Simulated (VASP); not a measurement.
# BiTe (I4mm) in VASP: a series of runs

The runs below take BiTe through single point, with PBEsol.

Everything below comes from runs of VASP 6.6.1. Logs are shortened: lines on timing, memory, paths and dates and some standing lists are left out, and cuts for length are marked.

## Step 1: The cell of the first run

It takes space group I4mm (No. 107, tetragonal). The conventional cell has a = 4.575 Å, b = 4.575 Å, c = 6.470 Å, α = 90.00°, β = 90.00°, γ = 90.00°. Within 4.2 Å of Bi (site symmetry 4mm) lie 6 Te at 3.16 to 3.31 Å. Te (site symmetry 4mm) has 6 Bi at 3.16 to 3.31 Å within 4.2 Å.

## Step 2: Single point, PBEsol (all Te atoms moved +0.075 Å, as atom 2 along Cartesian [0 1 0])

File INCAR:

```
PREC = Accurate ; ENCUT = 520
EDIFF = 1E-6 ; ISMEAR = 0
SIGMA = 0.15 ; LREAL = F
LASPH = T ; NELM = 100
ALGO = Normal ; ISIF = 2
LWAVE = F ; LCHARG = F
GGA = PS ; NBANDS = 18
```

File KPOINTS:

```
regular mesh
0
Gamma
  14 14 14
```

File POSCAR:

```
BiTe
1.0
    0.0000000000      3.2350000000      3.2350000000
    3.2350000000      0.0000000000      3.2350000000
    3.2350000000      3.2350000000      0.0000000000
Bi Te
1 1
Direct
    0.0000000000      0.0000000000      0.0000000000
    0.5115919629      0.4884080371      0.5115919629
```

Potentials or basis: VASP PAW PBE potentials, release 64 (Bi_d, Te).

Command:

```
> cat potpaw_PBE.64/Bi_d/POTCAR potpaw_PBE.64/Te/POTCAR > POTCAR
> mpirun -np 1 vasp_std > vasp.out
```

OUTCAR:

```text
PREC = Accurate
   ENCUT = 520
   EDIFF = 1E-6
   ISMEAR = 0
   LREAL = F
   LASPH = T
   NELM = 100
   ISIF = 2
   GGA = PS

 ion  position               nearest neighbor table
   1  0.000  0.000  0.000-   2 3.16   2 3.24   2 3.24   2 3.24   2 3.24   2 3.31
   2  0.512  0.488  0.512-   1 3.16   1 3.24   1 3.24   1 3.24   1 3.24   1 3.31

  LATTYP: Found a face centered cubic cell.
 ALAT       =     6.4700000000

  Lattice vectors:

 A1 = (   0.0000000000,   3.2350000000,   3.2350000000)
 A2 = (   3.2350000000,   0.0000000000,   3.2350000000)
 A3 = (   3.2350000000,   3.2350000000,   0.0000000000)

Analysis of symmetry for initial positions (statically):
=====================================================================
 Subroutine PRICEL returns:
 Original cell was already a primitive cell.

 Routine SETGRP: Setting up the symmetry group for a
 face centered cubic supercell.

 Subroutine GETGRP returns: Found  8 space group operations
 (whereof  8 operations were pure point group operations)
 out of a pool of 48 trial point group operations.

The static configuration has the point symmetry C_4v.

Analysis of symmetry for dynamics (positions and initial velocities):
=====================================================================
 Subroutine PRICEL returns:
 Original cell was already a primitive cell.

 Routine SETGRP: Setting up the symmetry group for a
 face centered cubic supercell.

 Subroutine GETGRP returns: Found  8 space group operations
 (whereof  8 operations were pure point group operations)
 out of a pool of 48 trial point group operations.

The dynamic configuration has the point symmetry C_4v.

 Subroutine INISYM returns: Found  8 space group operations
 (whereof  8 operations are pure point group operations),
 and found     1 'primitive' translations

----------------------------------------------------------------------------------------

                                     Primitive cell

  volume of cell :      67.7100

  direct lattice vectors                    reciprocal lattice vectors
     0.000000000  3.235000000  3.235000000    -0.154559505  0.154559505  0.154559505
     3.235000000  0.000000000  3.235000000     0.154559505 -0.154559505  0.154559505
     3.235000000  3.235000000  0.000000000     0.154559505  0.154559505 -0.154559505

  length of vectors
     4.574980874  4.574980874  4.574980874     0.267704916  0.267704916  0.267704916

  position of ions in fractional coordinates (direct lattice)
     0.000000000  0.000000000  0.000000000
     0.511591963  0.488408037  0.511591963

  ion indices of the primitive-cell ions
   primitive index   ion index
                 1           1
                 2           2

----------------------------------------------------------------------------------------

 KPOINTS: regular mesh

Automatic generation of k-mesh.
 Grid dimensions read from file:
 generate k-points for:   14   14   14

 Generating k-lattice:

  Cartesian coordinates                     Fractional coordinates (reciprocal lattice)
    -0.011039965  0.011039965  0.011039965     0.071428571  0.000000000  0.000000000
     0.011039965 -0.011039965  0.011039965     0.000000000  0.071428571  0.000000000
     0.011039965  0.011039965 -0.011039965     0.000000000  0.000000000  0.071428571

  Length of vectors
     0.019121780  0.019121780  0.019121780

  Shift w.r.t. Gamma in fractional coordinates (k-lattice)
     0.000000000  0.000000000  0.000000000

 Subroutine IBZKPT returns following result:
 ===========================================

 Found    244 irreducible k-points:

 Following reciprocal coordinates:
            Coordinates               Weight
  0.000000  0.000000  0.000000      1.000000
  0.071429  0.000000  0.000000      8.000000
  0.142857  0.000000  0.000000      8.000000
  0.214286  0.000000  0.000000      8.000000
  0.285714  0.000000  0.000000      8.000000
  0.357143  0.000000  0.000000      8.000000
[... 16 lines left out ...]
 -0.428571  0.071429  0.000000     16.000000
  0.071429  0.000000 -0.428571      8.000000
 [... further k-points ...]
   k-points           NKPTS =    244   k-points in BZ     NKDIM =    244   number of bands    NBANDS=     18
   number of dos      NEDOS =    301   number of ions     NIONS =      2
   total plane-waves  NPLWV =  46656
   dimension x,y,z NGX =    36 NGY =   36 NGZ =   36
   dimension x,y,z NGXF=    72 NGYF=   72 NGZF=   72
   ions per type =               1   1
   NGX,Y,Z   is equivalent  to a cutoff of  13.08, 13.08, 13.08 a.u.
   NGXF,Y,Z  is equivalent  to a cutoff of  26.16, 26.16, 26.16 a.u.
 SYSTEM =  unknown system
   PREC   = accura    normal or accurate (medium, high low for compatibility)
   ISTART =      0    job   : 0-new  1-cont  2-samecut
   ICHARG =      2    charge: 1-file 2-atom 10-const
   ISPIN  =      1    spin polarized calculation?
   LNONCOLLINEAR =      F non collinear calculations
   LSORBIT =      F    spin-orbit coupling
   LASPH  =      T    aspherical Exc in radial PAW
   ENCUT  =  520.0 eV  38.22 Ry    6.18 a.u.   8.51  8.51  8.51*2*pi/ulx,y,z
   NELM   =    100;   NELMIN=  2; NELMDL= -5     # of ELM steps
   EDIFF  = 0.1E-05   stopping-criterion for ELM
   LREAL  =      F    real-space projection
   EDIFFG = 0.1E-04   stopping-criterion for IOM
   NSW    =      0    number of steps for IOM
   IBRION =     -1    ionic relax: 0-MD 1-quasi-New 2-CG
   NFREE  =      0    steps in history (QN), initial steepest desc. (CG)
   ISIF   =      2    stress and relaxation
   ISYM   =      2    0-nonsym 1-usesym 2-fastsym
   POTIM  = 0.5000    time-step for ionic-motion
   TEBEG  =    0.0;   TEEND  =   0.0 temperature during run
   PSTRESS=    0.0 pullay stress
   NELECT =      21.0000    total number of electrons
   NUPDOWN=      -1.0000    fix difference up-down
   EMIN   =  10.00;   EMAX   =-10.00  energy-range for DOS
   EFERMI =   0.00;   METHOD = LEGACY
   ISMEAR =     0;   SIGMA  =   0.15  broadening in eV -4-tet -1-fermi 0-gaus
   EFERMI_NEDOS =   21; number of points for ismear=-14 and -15
   IALGO  =     38    algorithm
   IMIX   =      4    mixing-type and parameters
     AMIX     =   0.40;   BMIX     =  1.00
     AMIX_MAG =   1.60;   BMIX_MAG =  1.00
  volume/ion in A,a.u.               =      33.86       228.46
  Fermi-wavevector in a.u.,A,eV,Ry     =   1.108146  2.094092 16.707785  1.227988
  Thomas-Fermi vector in A             =   2.244669
   LORBIT       =      0    0 simple, 1 ext, 2 COOP (PROOUT), +10 PAW based schemes
   GGA     = PS    functional components
   LHFCALC =     F    Hartree Fock is set to
   AEXX    =    0.0000 exact exchange contribution
   IVDW    =     0    specifies the selected vdW correction
   LEPSILON=     F    determine dielectric tensor
   LRPA    =     F    only Hartree local field effects (RPA)
 non-spin polarized calculation
 Gauss-broadening in eV      SIGMA  =   0.15
  energy-cutoff  :      520.00
  volume of cell :       67.71
 maximum number of plane-waves:      1845
 NGX is ok and might be reduce to    36

 number of electron      21.0000000 magnetization

 Free energy of the ion-electron system (eV)
  ---------------------------------------------------
  ext. energy  EPLUGINS =         0.00000000
  ---------------------------------------------------
  free energy    TOTEN  =        -7.97580901 eV

  energy without entropy =       -7.95978917  energy(sigma->0) =       -7.96779909

 E-fermi :   6.5015     XC(G=0):  -9.5927

 val. band max:        6.5003177497   @ k =  -0.3571   0.3571   0.1429
 cond. band min:       6.5310280087   @ k =   0.1429   0.0000  -0.4286
 fundamental gap:      0.0307102590
 Fermi energy:         6.5014688571

 k-point     1 :       0.0000    0.0000    0.0000
  band No.  band energies     occupation
      1     -16.5716      2.00000
      2     -16.5679      2.00000
      3     -16.5657      2.00000
      4     -16.5657      2.00000
      5     -16.5634      2.00000
      6      -7.0506      2.00000
[... 10 lines left out ...]
     17      12.4753      0.00000
     18      12.9222      0.00000

 k-point     2 :       0.0714    0.0000    0.0000
  band No.  band energies     occupation
      1     -16.5717      2.00000
      2     -16.5681      2.00000
      3     -16.5655      2.00000
      4     -16.5654      2.00000
      5     -16.5632      2.00000
      6      -7.0050      2.00000
[... 10 lines left out ...]
     17      12.8091      0.00000
     18      13.3054      0.00000

 k-point     3 :       0.1429    0.0000    0.0000
  band No.  band energies     occupation
      1     -16.5722      2.00000
      2     -16.5687      2.00000
      3     -16.5651      2.00000
      4     -16.5644      2.00000
      5     -16.5625      2.00000
      6      -6.8686      2.00000
[... 10 lines left out ...]
     17      13.6269      0.00000
     18      14.1246      0.00000

 k-point     4 :       0.2143    0.0000    0.0000
  band No.  band energies     occupation
      1     -16.5731      2.00000
      2     -16.5696      2.00000
      3     -16.5645      2.00000
      4     -16.5630      2.00000
      5     -16.5614      2.00000
      6      -6.6435      2.00000
[... 10 lines left out ...]
     17      14.6570      0.00000
     18      15.1161      0.00000

 k-point     5 :       0.2857    0.0000    0.0000
  band No.  band energies     occupation
      1     -16.5741      2.00000
      2     -16.5708      2.00000
      3     -16.5640      2.00000
      4     -16.5613      2.00000
      5     -16.5599      2.00000
      6      -6.3334      2.00000
[... 10 lines left out ...]
     17      15.6080      0.00000
     18      16.2431      0.00000

 k-point     6 :       0.3571    0.0000    0.0000
  band No.  band energies     occupation
      1     -16.5751      2.00000
      2     -16.5718      2.00000
      3     -16.5636      2.00000
      4     -16.5598      2.00000
      5     -16.5586      2.00000
      6      -5.9452      2.00000
[... 307 lines left out ...]
 k-point    21 :       0.5000    0.0714    0.0000
  band No.  band energies     occupation
      1     -16.5758      2.00000
      2     -16.5728      2.00000
      3     -16.5631      2.00000
      4     -16.5586      2.00000
      5     -16.5571      2.00000
      6      -5.1750      2.00000
[... 10 lines left out ...]
     17      14.7693      0.00000
     18      15.7410      0.00000

 k-point    22 :       0.0714    0.0000    0.5000
  band No.  band energies     occupation
      1     -16.5764      2.00000
      2     -16.5722      2.00000
      3     -16.5629      2.00000
      4     -16.5582      2.00000
      5     -16.5577      2.00000
      6      -5.1727      2.00000
[... 10 lines left out ...]
     17      14.7529      0.00000
     18      15.7364      0.00000

 k-point    23 :      -0.4286    0.0714    0.0000
  band No.  band energies     occupation
      1     -16.5758      2.00000
      2     -16.5726      2.00000
      3     -16.5630      2.00000
      4     -16.5586      2.00000
      5     -16.5575      2.00000
      6      -5.3113      2.00000
[... 10 lines left out ...]
     17      15.1188      0.00000
     18      16.0935      0.00000

 k-point    24 :       0.0714    0.0000   -0.4286
  band No.  band energies     occupation
      1     -16.5760      2.00000
      2     -16.5724      2.00000
      3     -16.5631      2.00000
      4     -16.5587      2.00000
      5     -16.5574      2.00000
      6      -5.3117      2.00000
[... 10 lines left out ...]
     17      15.1165      0.00000
     18      16.0966      0.00000

 [... further k-points ...]
[... 5 lines left out ...]
  --------------------------------------------------------------------------------------
  -------------------------------------------------------------------------------------
  Total       -0.7106305     -0.6532794     -0.7106305      0.0000000      0.0000000      0.0000000
  in kB      -16.8151822    -15.4581206    -16.8151822      0.0000000      0.0000000      0.0000000
  external PRESSURE =     -16.3628283 kB  Pullay stress =       0.0000000 kB

 VOLUME and BASIS-vectors are now :
 -----------------------------------------------------------------------------
  energy-cutoff  :      520.00
  volume of cell :       67.71
      direct lattice vectors                 reciprocal lattice vectors
     0.000000000  3.235000000  3.235000000    -0.154559505  0.154559505  0.154559505
     3.235000000  0.000000000  3.235000000     0.154559505 -0.154559505  0.154559505
     3.235000000  3.235000000  0.000000000     0.154559505  0.154559505 -0.154559505

 POSITION                                       TOTAL-FORCE (eV/Angst)
 -----------------------------------------------------------------------------------
      0.00000      0.00000      0.00000         0.000000      0.173313      0.000000
      3.23500      3.31000      3.23500         0.000000     -0.173313      0.000000
 -----------------------------------------------------------------------------------
    total drift:                               -0.000000     -0.000009     -0.000000

  FREE ENERGIE OF THE ION-ELECTRON SYSTEM (eV)
  ---------------------------------------------------
  free  energy   TOTEN  =        -7.9758090103 eV

  energy  without entropy=       -7.9597891666  energy(sigma->0) =       -7.96779909
```

It took 79 s on 1 thread of Intel Xeon 6975P-C (Granite Rapids), shared host; peak memory 0.43 GiB.

Results:

```
Free energy            : -7.9758 eV
Pressure               : -1.6 GPa
Largest force          : 0.173 eV/Å
Band gap on the k mesh : zero (an odd number of electrons rules out a gap without spin polarisation)
```

Forces on the atoms (eV/Å):
```
Bi   0.000  0.173  0.000
Te   0.000 -0.173  0.000
```

Levels at points of the mesh, in eV from the Fermi level:
| k point | band 7 | band 8 | band 9 | band 10 | band 11 | band 12 | band 13 | band 14 |
| --- | --- | --- | --- | --- | --- | --- | --- | --- |
| (0.00, 0.00, 0.00) | -8.15 | -2.56 | -2.54 | -2.54 | 2.11 | 2.11 | 2.15 | 4.63 |
| (0.50, 0.00, 0.00) | -11.24 | -1.96 | -1.92 | -1.64 | -0.85 | -0.64 | -0.59 | 7.19 |
| (0.50, 0.50, 0.00) | -9.97 | -5.69 | -4.03 | -4.02 | 2.10 | 3.59 | 3.63 | 4.94 |
| (0.50, 0.00, 0.50) | -10.00 | -5.67 | -4.02 | -4.02 | 2.16 | 3.58 | 3.58 | 4.96 |

Caveat: the cell differs from its parent crystal (all Te atoms moved +0.075 Å, as atom 2 along Cartesian [0 1 0]); the PAW data sets were made with another functional, which shifts forces and pressure a little; spin-orbit coupling is left out, which moves the levels of the heavy elements; an odd number of electrons without spin polarisation forces a metal; a magnetic or distorted state may lie lower.

## Step 3: Single point, PBEsol (all Te atoms moved +0.113 Å, as atom 2 along Cartesian [0 1 0])

File INCAR:

```
PREC     = Accurate       # precision mode
ENCUT    = 520            # plane-wave cutoff, eV
EDIFF    = 1E-6           # SCF threshold, eV
ISMEAR   = 0              # smearing method
SIGMA    = 0.15           # smearing width, eV
LREAL    = False          # projectors in reciprocal space
LASPH    = True           # aspherical terms in the spheres
NELM     = 80             # most SCF steps
ALGO     = Normal         # electronic algorithm
ISIF     = 2              # what is computed and relaxed
LWAVE    = False          # write WAVECAR
LCHARG   = False          # write CHGCAR
GGA      = PS             # functional
NBANDS   = 18             # bands
```

File KPOINTS:

```
Automatic mesh
0
Gamma
  14 14 14
```

POSCAR: that of step 2 with these lines changed.

```diff
@@ -9,2 +9,2 @@
     0.0000000000      0.0000000000      0.0000000000
-    0.5115919629      0.4884080371      0.5115919629
+    0.5173879444      0.4826120556      0.5173879444
```

Potentials or basis: VASP PAW PBE potentials, release 64 (Bi_d, Te).

Command:

```
> cat potpaw_PBE.64/Bi_d/POTCAR potpaw_PBE.64/Te/POTCAR > POTCAR
> mpirun -np 1 vasp_std > vasp.out
```

It took 3.2 min on 1 thread of Intel Xeon Platinum 8259CL at 2.50GHz (Skylake/Cascade Lake), shared host; peak memory 0.43 GiB.

Results (log left out):

```
Free energy            : -7.9676 eV
Pressure               : -1.5 GPa
Largest force          : 0.266 eV/Å
Band gap on the k mesh : zero (an odd number of electrons rules out a gap without spin polarisation)
```

Forces in eV/Å, atoms in the order of the input:
```
Bi   0.000  0.266  0.000
Te   0.000 -0.266  0.000
```

Stress tensor (GPa, compression positive):
```
-1.62  0.00  0.00
 0.00 -1.31  0.00
 0.00  0.00 -1.62
```

Levels at points of the mesh, in eV from the Fermi level:
```csv
k point,band 8,band 9,band 10,band 11,band 12,band 13
"(0.00, 0.00, 0.00)",-2.59,-2.54,-2.54,2.07,2.07,2.15
"(0.50, 0.00, 0.00)",-2.03,-1.94,-1.67,-0.84,-0.64,-0.55
"(0.50, 0.50, 0.00)",-5.70,-4.05,-4.02,2.02,3.60,3.68
"(0.50, 0.00, 0.50)",-5.67,-4.04,-4.04,2.15,3.57,3.57
```

Caveat: the cell differs from its parent crystal (all Te atoms moved +0.113 Å, as atom 2 along Cartesian [0 1 0]); the PAW data sets were made with another functional, which shifts forces and pressure a little; spin-orbit coupling is left out, which moves the levels of the heavy elements; an odd number of electrons without spin polarisation forces a metal; a magnetic or distorted state may lie lower.

[end of part 1 of 2]

The gap in the log of VASP goes by the Fermi energy; the results here count the filled bands.